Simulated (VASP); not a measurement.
# As2Se (P2_1/m) in VASP: single point with PBE

Aim: the single point of As2Se with PBE.

All numbers are computed with VASP 6.6.1; they aren't measurements. Logs are shortened: lines on timing, memory, paths and dates and some standing lists are left out, and cuts for length are marked.

### Step 1. The cell of the first run

The structure is monoclinic, space group P2_1/m (No. 11). Conventional cell: a = 4.212 Å, b = 3.607 Å, c = 9.360 Å, α = 90.00°, β = 91.06°, γ = 90.00°. Within 3.7 Å of As (site symmetry m) lie 5 Se at 2.52 to 3.50 Å and 5 As at 2.88 to 3.65 Å. As (site symmetry m) has 4 As at 2.44 to 3.14 Å and 1 Se at 2.83 Å within 3.2 Å. Within 3.7 Å of Se (site symmetry m) lie 8 As at 2.52 to 3.65 Å and 2 Se at 3.61 Å.

The cell was generated, and may not be a known phase.

### Step 2. Single point, PBE

Contents of INCAR:

```
SYSTEM = As2Se
PREC = Accurate ; ENCUT = 500
EDIFF = 1E-6 ; ISMEAR = 0
SIGMA = 0.2 ; LREAL = .FALSE.
LASPH = .TRUE. ; NELM = 120
ALGO = Normal ; ISIF = 2
LWAVE = .FALSE. ; LCHARG = .FALSE.
GGA = PE ; NBANDS = 25
GGA_COMPAT = .FALSE.
```

Contents of KPOINTS:

```
regular mesh
0
G
  4 4 2
  0 0 0
```

Contents of POSCAR:

```
As2Se
1.0
    4.1858862460      0.0000000000      0.4660617376
    0.0000000000      3.6072545803      0.0000000000
   -1.2070338329      0.0000000000      9.2816670617
As Se
4 2
Direct
    0.9878013937      0.2500000000      0.3800669883
    0.0121986063      0.7500000000      0.6199330117
    0.1952024677      0.2500000000      1.0027127275
    0.8047975323      0.7500000000     -0.0027127275
    0.3796501566      0.2500000000      0.7133114352
    0.6203498434      0.7500000000      0.2866885648
```

Potentials or basis: VASP PAW PBE potentials, release 64 (As, Se).

Started as:

```sh
> cat potpaw_PBE.64/As/POTCAR potpaw_PBE.64/Se/POTCAR > POTCAR
> mpirun -np 1 vasp_std > vasp.out
```

OUTCAR:

```text
SYSTEM = As2Se
   PREC = Accurate
   ENCUT = 500
   EDIFF = 1E-6
   ISMEAR = 0
   LREAL = .FALSE.
   LASPH = .TRUE.
   NELM = 120
   ISIF = 2
   GGA = PE

 ion  position               nearest neighbor table
   1  0.988  0.250  0.380-   6 2.52   6 2.52   2 2.88   2 2.88
   2  0.012  0.750  0.620-   5 2.52   5 2.52   1 2.88   1 2.88
   3  0.195  0.250  0.003-   4 2.44   4 2.44   5 2.83
   4  0.805  0.750  0.997-   3 2.44   3 2.44   6 2.83
   5  0.380  0.250  0.713-   2 2.52   2 2.52   3 2.83
   6  0.620  0.750  0.287-   1 2.52   1 2.52   4 2.83

  LATTYP: Found a simple monoclinic cell.
 ALAT       =     4.2117522728
 B/A-ratio  =     0.8564735879
 C/A-ratio  =     2.2223107456
 COS(beta)  =    -0.0184336211

  Lattice vectors:

 A1 = (   4.1858862460,   0.0000000000,   0.4660617376)
 A2 = (   0.0000000000,   3.6072545803,   0.0000000000)
 A3 = (  -1.2070338329,   0.0000000000,   9.2816670617)

Analysis of symmetry for initial positions (statically):
=====================================================================
 Subroutine PRICEL returns:
 Original cell was already a primitive cell.

 Routine SETGRP: Setting up the symmetry group for a
 simple monoclinic supercell.

 Subroutine GETGRP returns: Found  4 space group operations
 (whereof  2 operations were pure point group operations)
 out of a pool of  4 trial point group operations.

The static configuration has the point symmetry S_2 .
 The point group associated with its full space group is C_2h.

Analysis of symmetry for dynamics (positions and initial velocities):
=====================================================================
 Subroutine PRICEL returns:
 Original cell was already a primitive cell.

 Routine SETGRP: Setting up the symmetry group for a
 simple monoclinic supercell.

 Subroutine GETGRP returns: Found  4 space group operations
 (whereof  2 operations were pure point group operations)
 out of a pool of  4 trial point group operations.

The dynamic configuration has the point symmetry S_2 .
 The point group associated with its full space group is C_2h.

 Subroutine INISYM returns: Found  4 space group operations
 (whereof  2 operations are pure point group operations),
 and found     1 'primitive' translations

----------------------------------------------------------------------------------------

                                     Primitive cell

  volume of cell :     142.1783

  direct lattice vectors                    reciprocal lattice vectors
     4.185886246  0.000000000  0.466061738     0.235488314  0.000000000  0.030624064
     0.000000000  3.607254580  0.000000000     0.000000000  0.277219137  0.000000000
    -1.207033833  0.000000000  9.281667062    -0.011824610  0.000000000  0.106201536

  length of vectors
     4.211752273  3.607254580  9.359822334     0.237471218  0.277219137  0.106857791

  position of ions in fractional coordinates (direct lattice)
     0.987801394  0.250000000  0.380066988
     0.012198606  0.750000000  0.619933012
     0.195202468  0.250000000  0.002712727
     0.804797532  0.750000000  0.997287273
     0.379650157  0.250000000  0.713311435
     0.620349843  0.750000000  0.286688565

  ion indices of the primitive-cell ions
   primitive index   ion index
                 1           1
                 2           2
                 3           3
                 4           4
                 5           5
                 6           6

----------------------------------------------------------------------------------------

 KPOINTS: regular mesh

Automatic generation of k-mesh.
 Grid dimensions read from file:
 generate k-points for:    4    4    2

 Generating k-lattice:

  Cartesian coordinates                     Fractional coordinates (reciprocal lattice)
     0.058872079  0.000000000  0.007656016     0.250000000  0.000000000 -0.000000000
     0.000000000  0.069304784  0.000000000     0.000000000  0.250000000  0.000000000
    -0.005912305  0.000000000  0.053100768     0.000000000  0.000000000  0.500000000

  Length of vectors
     0.059367805  0.069304784  0.053428896

  Shift w.r.t. Gamma in fractional coordinates (k-lattice)
     0.000000000  0.000000000  0.000000000

 Subroutine IBZKPT returns following result:
 ===========================================

 Found     18 irreducible k-points:

 Following reciprocal coordinates:
            Coordinates               Weight
  0.000000  0.000000  0.000000      1.000000
  0.250000  0.000000  0.000000      2.000000
  0.500000  0.000000  0.000000      1.000000
  0.000000  0.250000  0.000000      2.000000
  0.250000  0.250000  0.000000      4.000000
  0.500000  0.250000  0.000000      2.000000
[... 10 lines left out ...]
  0.250000  0.500000  0.500000      2.000000
  0.500000  0.500000  0.500000      1.000000
   k-points           NKPTS =     18   k-points in BZ     NKDIM =     18   number of bands    NBANDS=     25
   number of dos      NEDOS =    301   number of ions     NIONS =      6
   total plane-waves  NPLWV =  62720
   dimension x,y,z NGX =    32 NGY =   28 NGZ =   70
   dimension x,y,z NGXF=    64 NGYF=   56 NGZF=  140
   ions per type =               4   2
   NGX,Y,Z   is equivalent  to a cutoff of  12.63, 12.90, 12.43 a.u.
   NGXF,Y,Z  is equivalent  to a cutoff of  25.26, 25.81, 24.87 a.u.
 SYSTEM =  As2Se
   PREC   = accura    normal or accurate (medium, high low for compatibility)
   ISTART =      0    job   : 0-new  1-cont  2-samecut
   ICHARG =      2    charge: 1-file 2-atom 10-const
   ISPIN  =      1    spin polarized calculation?
   LNONCOLLINEAR =      F non collinear calculations
   LSORBIT =      F    spin-orbit coupling
   LASPH  =      T    aspherical Exc in radial PAW
   ENCUT  =  500.0 eV  36.75 Ry    6.06 a.u.   7.68  6.58 17.07*2*pi/ulx,y,z
   NELM   =    120;   NELMIN=  2; NELMDL= -5     # of ELM steps
   EDIFF  = 0.1E-05   stopping-criterion for ELM
   LREAL  =      F    real-space projection
   EDIFFG = 0.1E-04   stopping-criterion for IOM
   NSW    =      0    number of steps for IOM
   IBRION =     -1    ionic relax: 0-MD 1-quasi-New 2-CG
   NFREE  =      0    steps in history (QN), initial steepest desc. (CG)
   ISIF   =      2    stress and relaxation
   ISYM   =      2    0-nonsym 1-usesym 2-fastsym
   POTIM  = 0.5000    time-step for ionic-motion
   TEBEG  =    0.0;   TEEND  =   0.0 temperature during run
   PSTRESS=    0.0 pullay stress
   NELECT =      32.0000    total number of electrons
   NUPDOWN=      -1.0000    fix difference up-down
   EMIN   =  10.00;   EMAX   =-10.00  energy-range for DOS
   EFERMI =   0.00;   METHOD = LEGACY
   ISMEAR =     0;   SIGMA  =   0.20  broadening in eV -4-tet -1-fermi 0-gaus
   EFERMI_NEDOS =   21; number of points for ismear=-14 and -15
   IALGO  =     38    algorithm
   IMIX   =      4    mixing-type and parameters
     AMIX     =   0.40;   BMIX     =  1.00
     AMIX_MAG =   1.60;   BMIX_MAG =  1.00
  volume/ion in A,a.u.               =      23.70       159.91
  Fermi-wavevector in a.u.,A,eV,Ry     =   0.995819  1.881825 13.492288  0.991655
  Thomas-Fermi vector in A             =   2.127865
   LORBIT       =      0    0 simple, 1 ext, 2 COOP (PROOUT), +10 PAW based schemes
   GGA     = PE    functional components
   LHFCALC =     F    Hartree Fock is set to
   AEXX    =    0.0000 exact exchange contribution
   IVDW    =     0    specifies the selected vdW correction
   LEPSILON=     F    determine dielectric tensor
   LRPA    =     F    only Hartree local field effects (RPA)
 non-spin polarized calculation
 Gauss-broadening in eV      SIGMA  =   0.20
  energy-cutoff  :      500.00
  volume of cell :      142.18
 maximum number of plane-waves:      3634
 NGX is ok and might be reduce to    32

 number of electron      32.0000000 magnetization

 Free energy of the ion-electron system (eV)
  ---------------------------------------------------
  ext. energy  EPLUGINS =         0.00000000
  ---------------------------------------------------
  free energy    TOTEN  =       -24.79074474 eV

  energy without entropy =      -24.73619176  energy(sigma->0) =      -24.76346825

 E-fermi :   4.2539     XC(G=0):  -9.5824

 val. band max:        4.1615734152   @ k =   0.0000   0.0000   0.0000
 cond. band min:       4.2589035367   @ k =   0.0000   0.5000   0.5000
 fundamental gap:      0.0973301215
 Fermi energy:         4.2539058586

 k-point     1 :       0.0000    0.0000    0.0000
  band No.  band energies     occupation
      1     -10.9198      2.00000
      2     -10.2701      2.00000
      3      -9.2378      2.00000
      4      -5.9061      2.00000
      5      -4.1588      2.00000
      6      -2.6732      2.00000
[... 17 lines left out ...]
     24       9.3290      0.00000
     25       9.7940      0.00000

 k-point     2 :       0.2500    0.0000    0.0000
  band No.  band energies     occupation
      1     -10.6597      2.00000
      2     -10.1234      2.00000
      3      -8.9448      2.00000
      4      -6.4173      2.00000
      5      -4.8920      2.00000
      6      -3.9249      2.00000
[... 17 lines left out ...]
     24       8.0460      0.00000
     25       9.7772      0.00000

 k-point     3 :       0.5000    0.0000    0.0000
  band No.  band energies     occupation
      1     -10.2885      2.00000
      2     -10.0068      2.00000
      3      -8.5633      2.00000
      4      -6.9102      2.00000
      5      -5.7765      2.00000
      6      -4.7868      2.00000
[... 384 lines left out ...]
 k-point    17 :       0.2500    0.5000    0.5000
  band No.  band energies     occupation
      1      -9.1234      2.00000
      2      -9.1234      2.00000
      3      -6.8152      2.00000
      4      -6.8152      2.00000
      5      -6.3050      2.00000
      6      -6.3050      2.00000
[... 17 lines left out ...]
     24       8.3794      0.00000
     25      10.4026      0.00000

 k-point    18 :       0.5000    0.5000    0.5000
  band No.  band energies     occupation
      1      -8.9942      2.00000
      2      -8.9942      2.00000
      3      -6.5466      2.00000
      4      -6.5466      2.00000
      5      -6.1635      2.00000
      6      -6.1635      2.00000
[... 17 lines left out ...]
     24      10.2089      0.00000
     25      11.1639      0.00000

------------------------ aborting loop because EDIFF is reached ----------------------------------------

  FORCE on cell =-STRESS in cart. coord.  units (eV):
  Direction    XX          YY          ZZ          XY          YZ          ZX
  --------------------------------------------------------------------------------------
  -------------------------------------------------------------------------------------
  Total        0.1791829      0.1680354      0.3206499      0.0000000      0.0000000      0.2334185
  in kB        2.0191740      1.8935550      3.6133351      0.0000000      0.0000000      2.6303433
  external PRESSURE =       2.5086880 kB  Pullay stress =       0.0000000 kB

 VOLUME and BASIS-vectors are now :
 -----------------------------------------------------------------------------
  energy-cutoff  :      500.00
  volume of cell :      142.18
      direct lattice vectors                 reciprocal lattice vectors
     4.185886246  0.000000000  0.466061738     0.235488314  0.000000000  0.030624064
     0.000000000  3.607254580  0.000000000     0.000000000  0.277219137  0.000000000
    -1.207033833  0.000000000  9.281667062    -0.011824610  0.000000000  0.106201536

 POSITION                                       TOTAL-FORCE (eV/Angst)
 -----------------------------------------------------------------------------------
      3.67607      0.90181      3.98803         0.018529     -0.000000     -0.016385
     -0.69722      2.70544      5.75970        -0.018529     -0.000000      0.016385
      0.81382      0.90181      0.11616         0.039545      0.000000      0.029206
      2.16503      2.70544      9.63157        -0.039545     -0.000000     -0.029206
      0.72818      0.90181      6.79766         0.015073     -0.000000      0.008448
      2.25067      2.70544      2.95007        -0.015073     -0.000000     -0.008448
 -----------------------------------------------------------------------------------
    total drift:                               -0.000000      0.000000      0.000000

  FREE ENERGIE OF THE ION-ELECTRON SYSTEM (eV)
  ---------------------------------------------------
  free  energy   TOTEN  =       -24.7907447392 eV

  energy  without entropy=      -24.7361917600  energy(sigma->0) =      -24.76346825
```

Wall time 39 s (1 thread of Intel Xeon 8481C, shared host); peak memory 0.25 GiB.

Results:

- Free energy: -24.7907 eV
- Pressure: 0.3 GPa
- Largest force: 0.049 eV/Å
- Band gap on the k mesh: zero (bands 16 and 17 overlap by 0.44 eV)

Forces on the atoms (eV/Å):
```
As   0.019  0.000 -0.016
As  -0.019  0.000  0.016
As   0.040  0.000  0.029
As  -0.040  0.000 -0.029
Se   0.015  0.000  0.008
Se  -0.015  0.000 -0.008
```

Levels at points of the mesh, in eV from the Fermi level:
```tsv
k point	band 14	band 15	band 16	band 17	band 18	band 19
(0.00, 0.00, 0.00)	-2.31	-1.12	-0.09	0.45	1.96	1.96
(0.50, 0.00, 0.00)	-0.92	0.22	0.45	0.81	0.87	1.05
(0.00, 0.50, 0.00)	-1.96	-1.25	-1.25	0.58	0.58	1.13
(0.50, 0.50, 0.00)	-2.63	-1.28	-1.28	0.41	0.41	2.12
(0.00, 0.00, 0.50)	-2.07	-1.46	0.02	0.65	1.26	1.86
(0.50, 0.00, 0.50)	-1.03	-0.36	0.10	0.72	0.84	1.20
(0.00, 0.50, 0.50)	-1.94	-0.78	-0.78	0.00	0.00	1.10
(0.50, 0.50, 0.50)	-3.13	-1.39	-1.39	1.03	1.03	2.62
```

Caveat: the k points lie up to 0.44 Å⁻¹ apart.

The gap in the log of VASP goes by the Fermi energy; the results here count the filled bands.